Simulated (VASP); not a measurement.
# Ge (a cell with a defect) in VASP: further runs

Runs on Ge (a cell with a defect). Level: PBE. Tasks: single point.

Program: VASP 6.6.1. These are calculated values, not measurements. Logs are shortened: lines on timing, memory, paths and dates and some standing lists are left out, and cuts for length are marked.

## (1) The cell of the first run

The cell holds a defect, 31 atoms: a = 9.824 Å, b = 9.824 Å, c = 9.824 Å, α = 109.47°, β = 109.47°, γ = 109.47°.

## (2) Single point, PBE, collinear spin

The input, INCAR:

```
PREC = Accurate ; ENCUT = 410
EDIFF = 1E-6 ; ISMEAR = -1
SIGMA = 0.01 ; LREAL = Auto
LASPH = T ; NELM = 200
ALGO = Normal ; ISIF = 2
LWAVE = F ; LCHARG = T
ISPIN = 2 ; MAGMOM = 0.02 0.02 0.02 0.02 0.03 0.02 0.03 0.02 0.02 0.02 0.02 0.02 0.03 0.02 0.03 0.02 0.03 0.03 0.03 0.03 0.03 0.03 0.03 0.03 0.03 0.03 0.03 0.03 0.03 0.03 0.03
LORBIT = 11 ; NUPDOWN = 1.0
GGA = PE ; LELF = T
LVHAR = T ; NELECT = 433.0
NBANDS = 242 ; GGA_COMPAT = F
```

The input, KPOINTS:

```
regular mesh
0
Gamma
  1 1 1
```

The input, POSCAR:

```
Ge
1.0
   -5.6721686400      5.6721686400      5.6721686400
    5.6721686400     -5.6721686400      5.6721686400
    5.6721686400      5.6721686400     -5.6721686400
Ge
31
Direct
    0.0092199557      0.0131571424      0.0090792256
    0.0093202639      0.2593269141      0.7633470280
    0.0058177718      0.5021196945      0.4942028724
    0.0060519799      0.7442765794      0.2521316199
    0.2522112672      0.0020654345      0.7519741205
    0.2520208729      0.2560982678      0.4942333131
    0.4569371193      0.7070600886      0.4569097667
    0.2522705619      0.7444074592      0.0061138518
    0.4977955906     -0.0098568196      0.4978674361
    0.4940697739      0.2559714655      0.2520055853
    0.4943161821      0.5022633467      0.0060278886
    0.4976253605      0.7478232300      0.7399079075
    0.7520257466      0.0020566156      0.2520475702
    0.7631908233      0.2592055217      0.0091294683
    0.7519397992      0.5022581875      0.7520313799
    0.7399456890      0.7477432981      0.4976817796
   -0.0007038558      0.0038303669      0.7537144522
    0.0067764808      0.2569270007      0.5046751929
    0.0451375291      0.5016555141      0.2516759561
    0.0069114030      0.7546422843      0.0068600004
    0.2518792241      0.0000192225      0.4972687746
    0.2515150141      0.2951549020      0.2516068666
    0.2518266811      0.5018605683      0.0453185251
    0.2517602369      0.7472823460      0.7498334683
    0.4974395410      0.0000602286      0.2520599781
    0.5046519679      0.2569832319      0.0068622382
    0.4972144022      0.5020003620      0.7498634941
    0.7538559985      0.0038168532     -0.0008292513
    0.7539226611      0.2494660622      0.7538357747
    0.7496976486      0.5018251191      0.4972365561
    0.7499834113      0.7474155864      0.2519165850
```

Potentials or basis: VASP PAW PBE potentials, release 64 (Ge_d).

Started as:

```
cat potpaw_PBE.64/Ge_d/POTCAR > POTCAR
mpirun -np 1 vasp_gam > vasp.out
```

OUTCAR:

```text
PREC = Accurate
   ENCUT = 410
   EDIFF = 1E-6
   ISMEAR = -1
   LREAL = Auto
   LASPH = T
   NELM = 200
   ISIF = 2
   ISPIN = 2
   LORBIT = 11
   NUPDOWN = 1.0
   GGA = PE
   NELECT = 433.0

 ion  position               nearest neighbor table
   1  0.009  0.013  0.009-  28 2.45  17 2.45  20 2.53  22 2.54
   2  0.009  0.259  0.763-  29 2.45  17 2.45  18 2.53  23 2.54
   3  0.006  0.502  0.494-  24 2.45  18 2.45  30 2.53  19 2.54
   4  0.006  0.744  0.252-  21 2.45  20 2.45  31 2.53  19 2.54
   5  0.252  0.002  0.752-  21 2.49  24 2.49  17 2.50  26 2.50
   6  0.252  0.256  0.494-  27 2.45  18 2.45  21 2.53  22 2.54
   7  0.457  0.707  0.457-   9 2.54  12 2.54  16 2.54
   8  0.252  0.744  0.006-  25 2.45  20 2.45  24 2.53  23 2.54
   9  0.498  0.990  0.498-  25 2.45  21 2.45  29 2.53   7 2.54
  10  0.494  0.256  0.252-  30 2.45  26 2.45  25 2.53  22 2.54
  11  0.494  0.502  0.006-  31 2.45  26 2.45  27 2.53  23 2.54
  12  0.498  0.748  0.740-  24 2.45  27 2.45  28 2.53   7 2.54
  13  0.752  0.002  0.252-  31 2.49  25 2.49  28 2.50  18 2.50
  14  0.763  0.259  0.009-  29 2.45  28 2.45  26 2.53  19 2.54
  15  0.752  0.502  0.752-  30 2.49  27 2.49  29 2.50  20 2.50
  16  0.740  0.748  0.498-  31 2.45  30 2.45  17 2.53   7 2.54
  17  0.999  0.004  0.754-   1 2.45   2 2.45   5 2.50  16 2.53
  18  0.007  0.257  0.505-   6 2.45   3 2.45  13 2.50   2 2.53
  19  0.045  0.502  0.252-   4 2.54   3 2.54  14 2.54
  20  0.007  0.755  0.007-   4 2.45   8 2.45  15 2.50   1 2.53
  21  0.252  0.000  0.497-   4 2.45   9 2.45   5 2.49   6 2.53
  22  0.252  0.295  0.252-   6 2.54  10 2.54   1 2.54
  23  0.252  0.502  0.045-  11 2.54   8 2.54   2 2.54
  24  0.252  0.747  0.750-   3 2.45  12 2.45   5 2.49   8 2.53
  25  0.497  0.000  0.252-   8 2.45   9 2.45  13 2.49  10 2.53
  26  0.505  0.257  0.007-  11 2.45  10 2.45   5 2.50  14 2.53
  27  0.497  0.502  0.750-   6 2.45  12 2.45  15 2.49  11 2.53
  28  0.754  0.004  0.999-   1 2.45  14 2.45  13 2.50  12 2.53
  29  0.754  0.249  0.754-   2 2.45  14 2.45  15 2.50   9 2.53
  30  0.750  0.502  0.497-  10 2.45  16 2.45  15 2.49   3 2.53
  31  0.750  0.747  0.252-  11 2.45  16 2.45  13 2.49   4 2.53

  LATTYP: Found a body centered cubic cell.
 ALAT       =    11.3443372800

  Lattice vectors:

 A1 = (  -5.6721686400,   5.6721686400,   5.6721686400)
 A2 = (   5.6721686400,  -5.6721686400,   5.6721686400)
 A3 = (   5.6721686400,   5.6721686400,  -5.6721686400)

Analysis of symmetry for initial positions (statically):
=====================================================================
 Subroutine PRICEL returns:
 Original cell was already a primitive cell.

 Routine SETGRP: Setting up the symmetry group for a
 body centered cubic supercell.

 Subroutine GETGRP returns: Found  1 space group operations
 (whereof  1 operations were pure point group operations)
 out of a pool of 48 trial point group operations.

The static configuration has the point symmetry C_1 .

Analysis of symmetry for dynamics (positions and initial velocities):
=====================================================================
 Subroutine PRICEL returns:
 Original cell was already a primitive cell.

 Routine SETGRP: Setting up the symmetry group for a
 body centered cubic supercell.

 Subroutine GETGRP returns: Found  1 space group operations
 (whereof  1 operations were pure point group operations)
 out of a pool of 48 trial point group operations.

The dynamic configuration has the point symmetry C_1 .

Analysis of structural, dynamic, and magnetic symmetry:
=====================================================================
 Subroutine PRICEL returns:
 Original cell was already a primitive cell.

 Routine SETGRP: Setting up the symmetry group for a
 body centered cubic supercell.

 Subroutine GETGRP returns: Found  1 space group operations
 (whereof  1 operations were pure point group operations)
 out of a pool of 48 trial point group operations.

The overall configuration has the point symmetry C_1 .

 Subroutine INISYM returns: Found  1 space group operations
 (whereof  1 operations are pure point group operations),
 and found     1 'primitive' translations
[... 112 lines left out ...]
   number of dos      NEDOS =    301   number of ions     NIONS =     31
   total plane-waves  NPLWV = 343000
   dimension x,y,z NGX =    70 NGY =   70 NGZ =   70
   dimension x,y,z NGXF=   140 NGYF=  140 NGZF=  140
   ions per type =              31
   NGX,Y,Z   is equivalent  to a cutoff of  11.85, 11.85, 11.85 a.u.
   NGXF,Y,Z  is equivalent  to a cutoff of  23.69, 23.69, 23.69 a.u.
 SYSTEM =  unknown system
   PREC   = accura    normal or accurate (medium, high low for compatibility)
   ISTART =      0    job   : 0-new  1-cont  2-samecut
   ICHARG =      2    charge: 1-file 2-atom 10-const
   ISPIN  =      2    spin polarized calculation?
   LNONCOLLINEAR =      F non collinear calculations
   LSORBIT =      F    spin-orbit coupling
   LASPH  =      T    aspherical Exc in radial PAW
   ENCUT  =  410.0 eV  30.13 Ry    5.49 a.u.  16.22 16.22 16.22*2*pi/ulx,y,z
   NELM   =    200;   NELMIN=  2; NELMDL= -5     # of ELM steps
   EDIFF  = 0.1E-05   stopping-criterion for ELM
   LREAL  =      T    real-space projection
   EDIFFG = 0.1E-04   stopping-criterion for IOM
   NSW    =      0    number of steps for IOM
   IBRION =     -1    ionic relax: 0-MD 1-quasi-New 2-CG
   NFREE  =      0    steps in history (QN), initial steepest desc. (CG)
   ISIF   =      2    stress and relaxation
   ISYM   =      2    0-nonsym 1-usesym 2-fastsym
   POTIM  = 0.5000    time-step for ionic-motion
   TEBEG  =    0.0;   TEEND  =   0.0 temperature during run
   PSTRESS=    0.0 pullay stress
   NELECT =     433.0000    total number of electrons
   NUPDOWN=       1.0000    fix difference up-down
   EMIN   =  10.00;   EMAX   =-10.00  energy-range for DOS
   EFERMI =   0.00;   METHOD = LEGACY
   ISMEAR =    -1;   SIGMA  =   0.01  broadening in eV -4-tet -1-fermi 0-gaus
   EFERMI_NEDOS =   21; number of points for ismear=-14 and -15
   IALGO  =     38    algorithm
   IMIX   =      4    mixing-type and parameters
     AMIX     =   0.40;   BMIX     =  1.00
     AMIX_MAG =   1.60;   BMIX_MAG =  1.00
  volume/ion in A,a.u.               =      23.55       158.91
  Fermi-wavevector in a.u.,A,eV,Ry     =   1.375525  2.599364 25.743143  1.892068
  Thomas-Fermi vector in A             =   2.500852
   LORBIT       =     11    0 simple, 1 ext, 2 COOP (PROOUT), +10 PAW based schemes
   GGA     = PE    functional components
   LHFCALC =     F    Hartree Fock is set to
   AEXX    =    0.0000 exact exchange contribution
   IVDW    =     0    specifies the selected vdW correction
   LEPSILON=     F    determine dielectric tensor
   LRPA    =     F    only Hartree local field effects (RPA)
 spin polarized calculation
  energy-cutoff  :      410.00
  volume of cell :      729.97
 maximum number of plane-waves:      6906
 NGX is ok and might be reduce to    70
   NGX = 33   NGY = 33   NGZ = 33

 number of electron     433.0000066 magnetization       1.0000177

 Free energy of the ion-electron system (eV)
  ---------------------------------------------------
  ext. energy  EPLUGINS =         0.00000000
  ---------------------------------------------------
  free energy    TOTEN  =      -138.56181492 eV

  energy without entropy =     -138.56152322  energy(sigma->0) =     -138.56166907

 E-fermi :   4.2104     XC(G=0):  -9.7306

 val. band max:        4.9854141014   @ k =   0.0000   0.0000   0.0000
 cond. band min:       5.0610161022   @ k =   0.0000   0.0000   0.0000
 fundamental gap:      0.0756020008
 Fermi energy:         5.0482545561

 spin component 1

 k-point     1 :       0.0000    0.0000    0.0000
  band No.  band energies     occupation
      1     -20.1891      1.00000
      2     -20.1890      1.00000
      3     -20.1830      1.00000
      4     -20.1828      1.00000
      5     -20.1827      1.00000
      6     -20.1792      1.00000
[... 220 lines left out ...]
    227       6.6113      0.00000
    228       6.6126      0.00000
 Fermi energy:         4.2103757416

 spin component 2

 k-point     1 :       0.0000    0.0000    0.0000
  band No.  band energies     occupation
      1     -20.1810      1.00000
      2     -20.1810      1.00000
      3     -20.1749      1.00000
      4     -20.1747      1.00000
      5     -20.1746      1.00000
      6     -20.1710      1.00000
[... 220 lines left out ...]
    227       6.6379      0.00000
    228       6.6392      0.00000
 [bands above 228 left out]

------------------------ aborting loop because EDIFF is reached ----------------------------------------

  FORCE on cell =-STRESS in cart. coord.  units (eV):
  Direction    XX          YY          ZZ          XY          YZ          ZX
  --------------------------------------------------------------------------------------
  -------------------------------------------------------------------------------------
  Total       -1.4589998     -1.4632279     -1.4567427     -0.0154772     -0.0174618     -0.0122667
  in kB       -3.2022736     -3.2115536     -3.1973194     -0.0339701     -0.0383258     -0.0269234
  external PRESSURE =      -3.2037155 kB  Pullay stress =       0.0000000 kB

 VOLUME and BASIS-vectors are now :
 -----------------------------------------------------------------------------
  energy-cutoff  :      410.00
  volume of cell :      729.97
      direct lattice vectors                 reciprocal lattice vectors
    -5.672168640  5.672168640  5.672168640     0.000000000  0.088149706  0.088149706
     5.672168640 -5.672168640  5.672168640     0.088149706  0.000000000  0.088149706
     5.672168640  5.672168640 -5.672168640     0.088149706  0.088149706  0.000000000

 POSITION                                       TOTAL-FORCE (eV/Angst)
 -----------------------------------------------------------------------------------
      0.07383      0.02917      0.07543         0.008711     -0.004314      0.006497
      5.74791      2.91175     -2.80602         0.007371      0.005908     -0.002495
      5.61831     -0.01191      0.07790        -0.007981      0.007408     -0.003623
      5.61747     -2.75720      2.82586        -0.008119     -0.004277      0.007709
      2.84645      5.68419     -2.82302         0.012685     -0.006492     -0.004817
      2.82650      2.78025      0.07876         0.006648     -0.007119     -0.004192
[... 23 lines left out ...]
      1.41443      4.22638      4.27844         0.007458     -0.001196      0.009314
      1.41435      1.44348      7.06459         0.004094      0.005741     -0.000023
 -----------------------------------------------------------------------------------
    total drift:                               -0.005097     -0.003252     -0.005091

  FREE ENERGIE OF THE ION-ELECTRON SYSTEM (eV)
  ---------------------------------------------------
  free  energy   TOTEN  =      -138.5618149165 eV

  energy  without entropy=     -138.5615232230  energy(sigma->0) =     -138.56166907

 total charge

# of ion       s       p       d       tot
------------------------------------------
    1        1.141   1.208  10.013  12.361
    2        1.141   1.207  10.013  12.361
    3        1.141   1.208  10.013  12.361
    4        1.141   1.208  10.013  12.361
    5        1.134   1.216  10.009  12.359
    6        1.141   1.208  10.013  12.361
[... 23 lines left out ...]
   30        1.136   1.226  10.014  12.375
   31        1.136   1.226  10.014  12.375
--------------------------------------------------
tot         35.503  36.977 310.344 382.824

 magnetization (x)

# of ion       s       p       d       tot
------------------------------------------
    1        0.023   0.002   0.000   0.024
    2        0.023   0.002   0.000   0.024
    3        0.022   0.002   0.000   0.024
    4        0.022   0.002   0.000   0.024
    5        0.026  -0.000   0.000   0.026
    6        0.022   0.002   0.000   0.024
[... 23 lines left out ...]
   30        0.026   0.000   0.000   0.026
   31        0.026   0.000   0.000   0.026
--------------------------------------------------
tot          0.698   0.116   0.004   0.818
```

Wall time 22 min (1 thread of Intel Xeon 8259CL, shared host); peak memory 0.96 GiB.

Results:

```
Free energy                                           : -138.5618 eV
Largest force                                         : 0.029 eV/Å
Net moment                                            : 1.00 μB per cell
Site moments                                          : Ge +0.02, +0.03 (each value once) μB
Valence electrons inside the program's atomic spheres : Ge 12.36, 12.23, 12.37, 12.38 (each value once)
```

Forces on the atoms (eV/Å):
```
Ge   0.009 -0.004  0.006
Ge   0.007  0.006 -0.002
Ge  -0.008  0.007 -0.004
Ge  -0.008 -0.004  0.008
Ge   0.013 -0.006 -0.005
Ge   0.007 -0.007 -0.004
Ge   0.018  0.016  0.017
Ge   0.007 -0.005 -0.009
Ge  -0.008 -0.005 -0.004
Ge  -0.002 -0.006  0.008
Ge  -0.004  0.007 -0.008
Ge  -0.008 -0.004 -0.006
Ge  -0.001 -0.001  0.010
Ge  -0.002  0.008  0.008
Ge  -0.006  0.011 -0.003
Ge  -0.004 -0.006 -0.005
Ge  -0.006 -0.004 -0.007
Ge  -0.001  0.001 -0.007
Ge   0.008 -0.004 -0.006
Ge   0.001 -0.008  0.001
Ge   0.000  0.008  0.007
Ge  -0.007  0.006 -0.005
Ge  -0.007 -0.005  0.006
Ge   0.003  0.008  0.007
Ge   0.002  0.001  0.001
Ge  -0.012  0.002 -0.001
Ge   0.006  0.001  0.005
Ge  -0.005 -0.009 -0.008
Ge  -0.004 -0.005 -0.010
Ge   0.007 -0.001  0.009
Ge   0.004  0.006  0.000
```

Caveat: the k points lie up to 0.78 Å⁻¹ apart; the cell carries a net charge on a neutralising background, which shifts energy and pressure; the cell is charged against a uniform background, so pressure and absolute levels hang on convention; the total moment is fixed, so each spin has its own Fermi level and the state may be an excited one.

## (3) Single point, PBE, collinear spin

The input, INCAR:

```
  ALGO = Normal
  EDIFF = 1E-6
  ENCUT = 410
  GGA = PE
  GGA_COMPAT = False
  ISIF = 2
  ISMEAR = -1
  ISPIN = 2
  LASPH = True
  LCHARG = False
  LORBIT = 11
  LREAL = Auto
  LWAVE = False
  MAGMOM = 0.03 0.03 0.02 0.02 0.03 0.02 0.08 0.02 0.03 0.02 0.02 0.02 0.03 0.03 0.03 0.02 0.03 0.03 0.02 0.03 0.02 0.02 0.02 0.02 0.02 0.03 0.02 0.03 0.03 0.02 0.02
  NBANDS = 242
  NELECT = 433.0
  NELM = 200
  NUPDOWN = 1.0
  PREC = Accurate
  SIGMA = 0.01
```

The input, KPOINTS:

```
k-points
0
Gamma
  1 1 1
```

The input, POSCAR:

```
Ge
1.0
   -5.6721686400      5.6721686400      5.6721686400
    5.6721686400     -5.6721686400      5.6721686400
    5.6721686400      5.6721686400     -5.6721686400
Ge
31
Direct
   -0.0017672253      0.0031323998     -0.0015240203
   -0.0018821725      0.2484021702      0.7529617455
    0.0013568003      0.5046069998      0.4999863685
    0.0020050532      0.7500487503      0.2545597798
    0.2473181051     -0.0045440292      0.7454837415
    0.2544458904      0.2518029859      0.5000928534
    0.2938290636      0.5441111144      0.2939475368
    0.2547027586      0.7500581823      0.0016021209
    0.4999665348     -0.0427649485      0.5002329233
    0.4997280899      0.2520214209      0.2545659503
    0.4998708043      0.5046708202      0.0017288802
    0.4998833215      0.7503055304      0.7062205400
    0.7451237381     -0.0047041972      0.2470637932
    0.7532036283      0.2484899673     -0.0014692793
    0.7451368724      0.4974921726      0.7454872675
    0.7074924521      0.7502809366      0.5001073981
   -0.0111768539     -0.0069188705      0.7430953252
   -0.0003314429      0.2499171111      0.4998980425
    0.0120594969      0.5045250206      0.2546213964
    0.0000901771      0.7501287021     -0.0000913231
    0.2573504232     -0.0042534878      0.5000737249
    0.2541751826      0.2621050421      0.2545690355
    0.2542805215      0.5044336975      0.0119129039
    0.2573446935      0.7498986314      0.7454847111
    0.4997966704     -0.0040378736      0.2572531941
    0.5001181523      0.2500910304      0.0000089913
    0.4996416150      0.5077265298      0.7456588949
    0.7423130847     -0.0075371525     -0.0117849105
    0.7426660361      0.2389103861      0.7429013958
    0.7453434953      0.5073855667      0.5000257714
    0.7458683386      0.7499391802      0.2570220655
```

Potentials or basis: VASP PAW PBE potentials, release 64 (Ge_d).

Started as:

```
cat potpaw_PBE.64/Ge_d/POTCAR > POTCAR
mpirun -np 1 vasp_gam > vasp.out
```

It took 21 min on 1 thread of Intel Xeon 8259CL, shared host; peak memory 0.96 GiB.

It converged, with:

```
Free energy                                           : -138.5622 eV
Largest force                                         : 0.019 eV/Å
Net moment                                            : 1.00 μB per cell
Site moments                                          : Ge +0.03, +0.02 (each value once) μB
Valence electrons inside the program's atomic spheres : Ge 12.38, 12.23, 12.36 (each value once)
```

Forces on the atoms (eV/Å):
```
Ge  -0.004  0.003 -0.005
Ge  -0.001  0.000  0.004
Ge  -0.009  0.010  0.001
Ge  -0.004 -0.006  0.000
Ge   0.003  0.002 -0.001
Ge   0.008 -0.007 -0.003
Ge  -0.006  0.003 -0.004
Ge   0.006 -0.002 -0.009
Ge  -0.010  0.003  0.012
Ge  -0.008 -0.004 -0.003
Ge  -0.008  0.002 -0.005
Ge  -0.006  0.002 -0.005
Ge   0.002  0.000  0.001
Ge   0.001 -0.006 -0.008
Ge   0.006  0.002 -0.002
Ge   0.004 -0.008  0.008
Ge  -0.002 -0.012 -0.008
Ge   0.003  0.004  0.005
Ge   0.002 -0.004 -0.004
Ge   0.004  0.001  0.003
Ge   0.006 -0.005  0.009
Ge  -0.002 -0.001  0.003
Ge   0.000 -0.001  0.006
Ge   0.002 -0.003 -0.003
Ge   0.002  0.010 -0.007
Ge   0.003  0.002  0.005
Ge  -0.003  0.003  0.002
Ge   0.003  0.000  0.014
Ge  -0.006  0.004 -0.007
Ge  -0.001  0.001  0.011
Ge   0.015  0.007 -0.009
```

Caveat: the k points lie up to 0.78 Å⁻¹ apart; the cell carries a net charge on a neutralising background, which shifts energy and pressure; the cell is charged against a uniform background, so pressure and absolute levels hang on convention; the total moment is fixed, so each spin has its own Fermi level and the state may be an excited one.
